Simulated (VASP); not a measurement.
# Yb (Pm-3m) in VASP: further runs

Runs on Yb. Level: PBEsol. Tasks: single point.

All numbers are computed with VASP 6.6.1; they aren't measurements. Logs are shortened: lines on timing, memory, paths and dates and some standing lists are left out, and cuts for length are marked.

**1. The cell of the first run**

The structure is cubic, space group Pm-3m (No. 221). The conventional cell has a = 3.206 Å, b = 3.206 Å, c = 3.206 Å, α = 90.00°, β = 90.00°, γ = 90.00°. Within 4.2 Å of Yb (site symmetry m-3m) lie 6 Yb at 3.21 Å.

This isn't the form of Yb at room conditions, which is fcc.

**2. Single point, PBEsol (32.95 Å³/atom)**

INCAR reads:

```
PREC = Accurate
ENCUT = 600
EDIFF = 1E-6
ISMEAR = -1
SIGMA = 0.1
LREAL = F
LASPH = T
NELM = 200
ALGO = Normal
ISIF = 2
LWAVE = F
LCHARG = T
GGA = PS
LELF = T
LVHAR = T
NBANDS = 18
GGA_COMPAT = F
LMAXMIX = 6
```

KPOINTS reads:

```
regular mesh
0
Gamma
  11 11 11
```

POSCAR reads:

```
Yb
1.0
    3.2057883685      0.0000000000      0.0000000000
    0.0000000000      3.2057883685      0.0000000000
    0.0000000000      0.0000000000      3.2057883685
Yb
1
Direct
    0.0000000000      0.0000000000      0.0000000000
```

Potentials or basis: VASP PAW PBE potentials, release 64 (Yb).

Run with:

```
$ cat potpaw_PBE.64/Yb/POTCAR > POTCAR
$ mpirun -np 1 vasp_std > vasp.out
```

OUTCAR:

```text
PREC = Accurate
   ENCUT = 600
   EDIFF = 1E-6
   ISMEAR = -1
   LREAL = F
   LASPH = T
   NELM = 200
   ISIF = 2
   GGA = PS

 ion  position               nearest neighbor table
   1  0.000  0.000  0.000-

  LATTYP: Found a simple cubic cell.
 ALAT       =     3.2057883685

  Lattice vectors:

 A1 = (   3.2057883685,   0.0000000000,   0.0000000000)
 A2 = (   0.0000000000,   3.2057883685,   0.0000000000)
 A3 = (   0.0000000000,   0.0000000000,   3.2057883685)

Analysis of symmetry for initial positions (statically):
=====================================================================
 Subroutine PRICEL returns:
 Original cell was already a primitive cell.

 Routine SETGRP: Setting up the symmetry group for a
 simple cubic supercell.

 Subroutine GETGRP returns: Found 48 space group operations
 (whereof 48 operations were pure point group operations)
 out of a pool of 48 trial point group operations.

The static configuration has the point symmetry O_h .

Analysis of symmetry for dynamics (positions and initial velocities):
=====================================================================
 Subroutine PRICEL returns:
 Original cell was already a primitive cell.

 Routine SETGRP: Setting up the symmetry group for a
 simple cubic supercell.

 Subroutine GETGRP returns: Found 48 space group operations
 (whereof 48 operations were pure point group operations)
 out of a pool of 48 trial point group operations.

The dynamic configuration has the point symmetry O_h .

 Subroutine INISYM returns: Found 48 space group operations
 (whereof 48 operations are pure point group operations),
 and found     1 'primitive' translations

----------------------------------------------------------------------------------------

                                     Primitive cell

  volume of cell :      32.9461

  direct lattice vectors                    reciprocal lattice vectors
     3.205788368  0.000000000  0.000000000     0.311935750  0.000000000  0.000000000
     0.000000000  3.205788368  0.000000000     0.000000000  0.311935750  0.000000000
     0.000000000  0.000000000  3.205788368     0.000000000  0.000000000  0.311935750

  length of vectors
     3.205788368  3.205788368  3.205788368     0.311935750  0.311935750  0.311935750

  position of ions in fractional coordinates (direct lattice)
     0.000000000  0.000000000  0.000000000

  ion indices of the primitive-cell ions
   primitive index   ion index
                 1           1

----------------------------------------------------------------------------------------

 KPOINTS: regular mesh

Automatic generation of k-mesh.
 Grid dimensions read from file:
 generate k-points for:   11   11   11

 Generating k-lattice:

  Cartesian coordinates                     Fractional coordinates (reciprocal lattice)
     0.028357795  0.000000000  0.000000000     0.090909091  0.000000000  0.000000000
     0.000000000  0.028357795  0.000000000     0.000000000  0.090909091  0.000000000
     0.000000000  0.000000000  0.028357795     0.000000000  0.000000000  0.090909091

  Length of vectors
     0.028357795  0.028357795  0.028357795

  Shift w.r.t. Gamma in fractional coordinates (k-lattice)
     0.000000000  0.000000000  0.000000000

 Subroutine IBZKPT returns following result:
 ===========================================

 Found     56 irreducible k-points:

 Following reciprocal coordinates:
            Coordinates               Weight
  0.000000  0.000000  0.000000      1.000000
  0.090909  0.000000  0.000000      6.000000
  0.181818  0.000000  0.000000      6.000000
  0.272727  0.000000  0.000000      6.000000
  0.363636  0.000000  0.000000      6.000000
  0.454545  0.000000  0.000000      6.000000
[... 16 lines left out ...]
  0.181818  0.090909  0.090909     24.000000
  0.272727  0.090909  0.090909     24.000000
 [... further k-points ...]
   k-points           NKPTS =     56   k-points in BZ     NKDIM =     56   number of bands    NBANDS=     18
   number of dos      NEDOS =    301   number of ions     NIONS =      1
   total plane-waves  NPLWV =  21952
   dimension x,y,z NGX =    28 NGY =   28 NGZ =   28
   dimension x,y,z NGXF=    56 NGYF=   56 NGZF=   56
   ions per type =               1
   NGX,Y,Z   is equivalent  to a cutoff of  14.52, 14.52, 14.52 a.u.
   NGXF,Y,Z  is equivalent  to a cutoff of  29.04, 29.04, 29.04 a.u.
 SYSTEM =  unknown system
   PREC   = accura    normal or accurate (medium, high low for compatibility)
   ISTART =      0    job   : 0-new  1-cont  2-samecut
   ICHARG =      2    charge: 1-file 2-atom 10-const
   ISPIN  =      1    spin polarized calculation?
   LNONCOLLINEAR =      F non collinear calculations
   LSORBIT =      F    spin-orbit coupling
   LASPH  =      T    aspherical Exc in radial PAW
   ENCUT  =  600.0 eV  44.10 Ry    6.64 a.u.   6.40  6.40  6.40*2*pi/ulx,y,z
   NELM   =    200;   NELMIN=  2; NELMDL= -5     # of ELM steps
   EDIFF  = 0.1E-05   stopping-criterion for ELM
   LREAL  =      F    real-space projection
   EDIFFG = 0.1E-04   stopping-criterion for IOM
   NSW    =      0    number of steps for IOM
   IBRION =     -1    ionic relax: 0-MD 1-quasi-New 2-CG
   NFREE  =      0    steps in history (QN), initial steepest desc. (CG)
   ISIF   =      2    stress and relaxation
   ISYM   =      2    0-nonsym 1-usesym 2-fastsym
   POTIM  = 0.5000    time-step for ionic-motion
   TEBEG  =    0.0;   TEEND  =   0.0 temperature during run
   PSTRESS=    0.0 pullay stress
   NELECT =      24.0000    total number of electrons
   NUPDOWN=      -1.0000    fix difference up-down
   EMIN   =  10.00;   EMAX   =-10.00  energy-range for DOS
   EFERMI =   0.00;   METHOD = LEGACY
   ISMEAR =    -1;   SIGMA  =   0.10  broadening in eV -4-tet -1-fermi 0-gaus
   EFERMI_NEDOS =   21; number of points for ismear=-14 and -15
   IALGO  =     38    algorithm
   IMIX   =      4    mixing-type and parameters
     AMIX     =   0.40;   BMIX     =  1.00
     AMIX_MAG =   1.60;   BMIX_MAG =  1.00
  volume/ion in A,a.u.               =      32.95       222.33
  Fermi-wavevector in a.u.,A,eV,Ry     =   1.473026  2.783615 29.521995  2.169805
  Thomas-Fermi vector in A             =   2.587969
   LORBIT       =      0    0 simple, 1 ext, 2 COOP (PROOUT), +10 PAW based schemes
   GGA     = PS    functional components
   LHFCALC =     F    Hartree Fock is set to
   AEXX    =    0.0000 exact exchange contribution
   IVDW    =     0    specifies the selected vdW correction
   LEPSILON=     F    determine dielectric tensor
   LRPA    =     F    only Hartree local field effects (RPA)
 non-spin polarized calculation
  energy-cutoff  :      600.00
  volume of cell :       32.95
 maximum number of plane-waves:      1116
 NGX is ok and might be reduce to    28

 number of electron      23.9999996 magnetization

 Free energy of the ion-electron system (eV)
  ---------------------------------------------------
  ext. energy  EPLUGINS =         0.00000000
  ---------------------------------------------------
  free energy    TOTEN  =        -3.42401228 eV

  energy without entropy =       -3.35003205  energy(sigma->0) =       -3.38702216

 E-fermi :   1.5742     XC(G=0):  -9.9332

 val. band max:        1.5688587746   @ k =   0.4545   0.1818   0.0000
 cond. band min:       1.6203093301   @ k =   0.4545   0.1818   0.0909
 fundamental gap:      0.0514505554
 Fermi energy:         1.5741923874

 k-point     1 :       0.0000    0.0000    0.0000
  band No.  band energies     occupation
      1     -50.3065      2.00000
      2     -22.3357      2.00000
      3     -22.3357      2.00000
      4     -22.3357      2.00000
      5      -3.5517      2.00000
      6       1.0096      1.99296
[... 10 lines left out ...]
     17       8.9556      0.00000
     18      12.5973      0.00000

 k-point     2 :       0.0909    0.0000    0.0000
  band No.  band energies     occupation
      1     -50.3036      2.00000
      2     -22.3945      2.00000
      3     -22.3308      2.00000
      4     -22.3308      2.00000
      5      -3.3753      2.00000
      6       0.9986      1.99369
[... 10 lines left out ...]
     17       8.9826      0.00000
     18      11.7239      0.00000

 k-point     3 :       0.1818    0.0000    0.0000
  band No.  band energies     occupation
      1     -50.2955      2.00000
      2     -22.5491      2.00000
      3     -22.3175      2.00000
      4     -22.3175      2.00000
      5      -2.8799      2.00000
      6       0.9739      1.99507
[... 10 lines left out ...]
     17       9.0560      0.00000
     18      10.4506      0.00000

 k-point     4 :       0.2727    0.0000    0.0000
  band No.  band energies     occupation
      1     -50.2850      2.00000
      2     -22.7449      2.00000
      3     -22.3000      2.00000
      4     -22.3000      2.00000
      5      -2.1511      2.00000
      6       0.9415      1.99643
[... 10 lines left out ...]
     17       9.1546      0.00000
     18       9.7829      0.00000

 k-point     5 :       0.3636    0.0000    0.0000
  band No.  band energies     occupation
      1     -50.2753      2.00000
      2     -22.9188      2.00000
      3     -22.2839      2.00000
      4     -22.2839      2.00000
      5      -1.3087      2.00000
      6       0.9061      1.99749
[... 10 lines left out ...]
     17       9.2477      0.00000
     18      10.0915      0.00000

 k-point     6 :       0.4545    0.0000    0.0000
  band No.  band energies     occupation
      1     -50.2696      2.00000
      2     -23.0197      2.00000
      3     -22.2743      2.00000
      4     -22.2743      2.00000
      5      -0.5818      2.00000
      6       0.8492      1.99858
[... 307 lines left out ...]
 k-point    21 :       0.4545    0.4545    0.0000
  band No.  band energies     occupation
      1     -50.2334      2.00000
      2     -22.9259      2.00000
      3     -22.9242      2.00000
      4     -22.2160      2.00000
      5       0.2936      1.99999
      6       0.9201      1.99712
[... 10 lines left out ...]
     17       6.5331      0.00000
     18      10.9065      0.00000

 k-point    22 :       0.0909    0.0909    0.0909
  band No.  band energies     occupation
      1     -50.2976      2.00000
      2     -22.3912      2.00000
      3     -22.3806      2.00000
      4     -22.3806      2.00000
      5      -3.0245      2.00000
      6       1.0012      1.99353
[... 10 lines left out ...]
     17       8.2201      0.00000
     18      12.4287      0.00000

 k-point    23 :       0.1818    0.0909    0.0909
  band No.  band energies     occupation
      1     -50.2896      2.00000
      2     -22.5379      2.00000
      3     -22.3733      2.00000
      4     -22.3669      2.00000
      5      -2.5338      2.00000
      6       0.9786      1.99483
[... 10 lines left out ...]
     17       8.2671      0.00000
     18      11.4519      0.00000

 k-point    24 :       0.2727    0.0909    0.0909
  band No.  band energies     occupation
      1     -50.2791      2.00000
      2     -22.7320      2.00000
      3     -22.3550      2.00000
      4     -22.3488      2.00000
      5      -1.8131      2.00000
      6       0.9457      1.99628
[... 10 lines left out ...]
     17       8.3955      0.00000
     18      10.5867      0.00000

 [... further k-points ...]
[... 5 lines left out ...]
  --------------------------------------------------------------------------------------
  -------------------------------------------------------------------------------------
  Total        0.5586513      0.5586513      0.5586513      0.0000000      0.0000000     -0.0000000
  in kB       27.1673227     27.1673227     27.1673227      0.0000000      0.0000000     -0.0000000
  external PRESSURE =      27.1673227 kB  Pullay stress =       0.0000000 kB

 VOLUME and BASIS-vectors are now :
 -----------------------------------------------------------------------------
  energy-cutoff  :      600.00
  volume of cell :       32.95
      direct lattice vectors                 reciprocal lattice vectors
     3.205788368  0.000000000  0.000000000     0.311935750  0.000000000  0.000000000
     0.000000000  3.205788368  0.000000000     0.000000000  0.311935750  0.000000000
     0.000000000  0.000000000  3.205788368     0.000000000  0.000000000  0.311935750

 POSITION                                       TOTAL-FORCE (eV/Angst)
 -----------------------------------------------------------------------------------
      0.00000      0.00000      0.00000         0.000000      0.000000      0.000000
 -----------------------------------------------------------------------------------
    total drift:                               -0.000000      0.000000     -0.000000

  FREE ENERGIE OF THE ION-ELECTRON SYSTEM (eV)
  ---------------------------------------------------
  free  energy   TOTEN  =        -3.4240122770 eV

  energy  without entropy=       -3.3500320502  energy(sigma->0) =       -3.38702216
```

It took 58 s on 1 thread of Intel Xeon 8481C, shared host; peak memory 0.19 GiB.

What came out:

```
Free energy            : -3.4240 eV
Pressure               : 2.7 GPa
Band gap on the k mesh : zero (bands 12 and 13 overlap by 0.24 eV)
```

Caveat: the PAW data sets were made with another functional, which shifts forces and pressure a little; spin-orbit coupling is left out, which moves the levels of the heavy elements.

**3. Single point, PBEsol (37.06 Å³/atom)**

This run uses another cell than the first one, of 37.06 Å³/atom.

INCAR reads:

```
SYSTEM = Yb
  ALGO = Normal
  EDIFF = 1E-6
  ENCUT = 600
  GGA = PS
  GGA_COMPAT = .FALSE.
  ISIF = 2
  ISMEAR = -1
  LASPH = .TRUE.
  LCHARG = .FALSE.
  LMAXMIX = 6
  LREAL = .FALSE.
  LWAVE = .FALSE.
  NBANDS = 18
  NELM = 200
  PREC = Accurate
  SIGMA = 0.1
```

KPOINTS reads:

```
k-points
0
G
  11 11 11
  0 0 0
```

POSCAR reads:

```
Yb
1.0
    3.3341542627      0.0000000000      0.0000000000
    0.0000000000      3.3341542627      0.0000000000
    0.0000000000      0.0000000000      3.3341542627
Yb
1
Direct
    0.0000000000      0.0000000000      0.0000000000
```

Potentials or basis: VASP PAW PBE potentials, release 64 (Yb).

Run with:

```
$ cat potpaw_PBE.64/Yb/POTCAR > POTCAR
$ mpirun -np 1 vasp_std > vasp.out
```

It took 1.8 min on 1 thread of Intel Xeon 8481C, shared host; peak memory 0.2 GiB.

It converged, with:

```yaml
Free_energy: -3.4172 eV
Pressure: -1.0 GPa
Band_gap_on_the_k_mesh: zero (bands 12 and 13 overlap by 0.44 eV)
```

Levels at points of the mesh, in eV from the Fermi level:
```
           k point  band 8  band 9  band 10  band 11  band 12  band 13  band 14  band 15  band 16  band 17
(0.00, 0.00, 0.00)   -0.54   -0.51    -0.51    -0.51    -0.44     0.57     0.57     6.76     6.76     6.76
```

Caveat: the PAW data sets were made with another functional, which shifts forces and pressure a little; spin-orbit coupling is left out, which moves the levels of the heavy elements. Spin polarisation is off, so any magnetic state and its effect on volume and gap are missing.

The gap in the log of VASP goes by the Fermi energy; the results here count the filled bands.